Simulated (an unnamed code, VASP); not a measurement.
Se: VASP beside the unnamed code

File INCAR:

```
ALGO = Normal
EDIFF = 1E-8
ENCUT = 520
GGA = PE
ISIF = 2
ISMEAR = -1
LASPH = True
LCHARG = False
LEFG = True
LREAL = False
LWAVE = False
NBANDS = 27
NELM = 60
PREC = Accurate
SIGMA = 0.01
```

File KPOINTS:

```
k-points
0
Gamma
  6 6 6
```

The input POSCAR:

```
Se
1.0
    5.6809998619      3.2799267995      1.4468034000
   -5.6809998619      3.2799267995      1.4468034000
    0.0000000000     -6.5598535991      1.4468034000
Se
6
Direct
    0.2806600000      0.1625100000      0.9181800000
    0.9181800000      0.2806600000      0.1625100000
    0.1625100000      0.9181800000      0.2806600000
    0.7193400000      0.8374900000      0.0818200000
    0.0818200000      0.7193400000      0.8374900000
    0.8374900000      0.0818200000      0.7193400000
```

Input for the unnamed code:

```yaml
crystal:
  lattice:
    - [5.6809998619, 3.2799267995, 1.4468034]
    - [-5.6809998619, 3.2799267995, 1.4468034]
    - [0.0, -6.5598535991, 1.4468034]
  atoms:
    - { symbol: Se, position: [0.28066, 0.16251, 0.91818] }
    - { symbol: Se, position: [0.91818, 0.28066, 0.16251] }
    - { symbol: Se, position: [0.16251, 0.91818, 0.28066] }
    - { symbol: Se, position: [0.71934, 0.83749, 0.08182] }
    - { symbol: Se, position: [0.08182, 0.71934, 0.83749] }
    - { symbol: Se, position: [0.83749, 0.08182, 0.71934] }
kpoints:
  mp_grid: { grid: [6, 6, 6] }
scf:
  occupations: { method: fermi_dirac, width: 0.01 }
hamiltonian:
  xc: pbe
  pseudopotentials: { kind: paw }
output:
  forces: true
  stress: true
  eigenvalues: true
  efg: { contact_densities: true }
  write_density: true
  write_potential: true
  elf: true
  volumetric_format: npy
```

Change from the starting cell: zz strain of -2 %, PAW files.

Alike in both runs: task electric field gradients; functional PBE; k mesh 6 × 6 × 6; occupations fermi-dirac, width 0.01 eV; no spin polarisation.

```csv
,VASP,unnamed code
version,VASP 6.6.1,unnamed code
potentials or method,"VASP PAW PBE potentials, release 64 (Se)","PAW with the unnamed code's default frozen-core files, scalar-relativistic"
plane-wave cutoff (eV),520,420
valence electrons in the cell,36,96
```

|  | VASP | unnamed code | unnamed code less VASP |
| --- | --- | --- | --- |
| gap on the k mesh at the Fermi level (eV) | 1.10 | 1.10 | +0.004 |
| pressure (GPa) | 3.6 | 3.5 | -0.15 |
| traceless stress, the component that is largest in VASP (GPa) | -0.33 | -0.27 | +0.057 |
| rms of the force components (eV/Å) | 0.375 | 0.353 | -0.0224 |
| size of Vzz on the site where it differs most (V/Å²) | 552.2 | 571.5 | +19.28 |

Atom by atom the forces differ by 0.023 eV/Å (rms over components). With one functional, cell and mesh, what is left measures potentials, basis and numerics. VASP's potentials hold 36 valence electrons a cell and the unnamed code's 96, so a difference there can come from the potentials and not from the codes.

Cost of the runs:

- unnamed code: 6.2 s of wall time on 2 threads of an Intel Xeon 6975P-C (Granite Rapids), started by `dft run input.yaml --threads 2 --pin off --max-ram 6144MiB --backend cpu --events-out ev --progress --plain --runs-dir out`.

Each run was timed once on a shared host, so it is rough. A run may also have computed things that aren't shown. The unnamed code was a development build. These times show the scale of the cost.
